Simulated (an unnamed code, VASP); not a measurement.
**Two plane-wave programs on ZnO**

INCAR

```
SYSTEM = ZnO
ALGO = Normal
EDIFF = 1E-6
ENCUT = 1340
GGA = CA
GGA_COMPAT = .FALSE.
ISIF = 2
ISMEAR = 0
LASPH = .TRUE.
LCHARG = .TRUE.
LELF = .TRUE.
LREAL = .FALSE.
LVHAR = .TRUE.
LWAVE = .FALSE.
NBANDS = 26
NELM = 120
PREC = Accurate
SIGMA = 0.01
```

Contents of KPOINTS:

```
k-points
0
G
  9 9 6
  0 0 0
```

The input POSCAR:

```
ZnO
1.0
    3.1873357838      0.0000000000      0.0000000000
   -1.5936678919      2.7603137592      0.0000000000
    0.0000000000      0.0000000000      5.1528329312
Zn O
2 2
Direct
    0.3333333333      0.6666666667      0.0017883233
    0.6666666667      0.3333333333      0.5017883233
    0.3333333333      0.6666666667      0.3802116767
    0.6666666667      0.3333333333      0.8802116767
```

Input for the unnamed code:

```yaml
crystal:
  lattice:
    - [3.1873357838, 0.0, 0.0]
    - [-1.5936678919, 2.7603137592, 0.0]
    - [0.0, 0.0, 5.1528329312]
  atoms:
    - { symbol: Zn, position: [0.3333333333, 0.6666666667, 0.0017883233] }
    - { symbol: Zn, position: [0.6666666667, 0.3333333333, 0.5017883233] }
    - { symbol: O, position: [0.3333333333, 0.6666666667, 0.3802116767] }
    - { symbol: O, position: [0.6666666667, 0.3333333333, 0.8802116767] }
basis:
  ecutwfc: 420
  xc_grid: 2
kpoints:
  mp_grid: { grid: [9, 9, 6] }
hamiltonian:
  xc: lda
  pseudopotentials: { kind: paw, paw: { folder: soft_1 } }
scf:
  occupations: { method: fixed }
output:
  forces: true
  stress: true
  eigenvalues: true
  polarization: {}
```

Change from the starting cell: polar distortion scaled by 1.00.

Alike in both runs: task single point; functional LDA; k mesh 9 × 9 × 6; no spin polarisation.

|  | VASP | unnamed code |
| --- | --- | --- |
| version | VASP 6.6.1 | unnamed code |
| potentials or method | VASP PAW LDA potentials, release 64 (Zn, O_h) | scalar-relativistic, plane waves, PAW |
| plane-wave cutoff (eV) | 1340 | 420 |
| occupations | gaussian, width 0.01 eV | fixed |
| valence electrons in the cell | 36 | 36 |

```csv
,VASP,unnamed code,unnamed code less VASP
gap on the k mesh at the Fermi level (eV),0.81,0.79,-0.018
least direct gap on the mesh (eV),0.81,0.79,-0.018
pressure (GPa),1.1,0.0,-1.08
```

The unnamed code warns that its potentials were made for another functional, while VASP's fit it. LDA's correlation is that of Perdew and Zunger in VASP and of Perdew and Wang (1992) in the unnamed code.

How long it took:

- unnamed code: 2.2 s of wall time on 4 threads of an Intel Xeon 6975P-C (Granite Rapids), started by `dft run input.yaml --threads 4 --pin off --max-ram 10240MiB --backend cpu --events-out ev --progress --plain --runs-dir out`.

Each run was timed once on a host shared with other jobs, which can slow it. A time includes anything else that the run computed. The unnamed code was a development build.
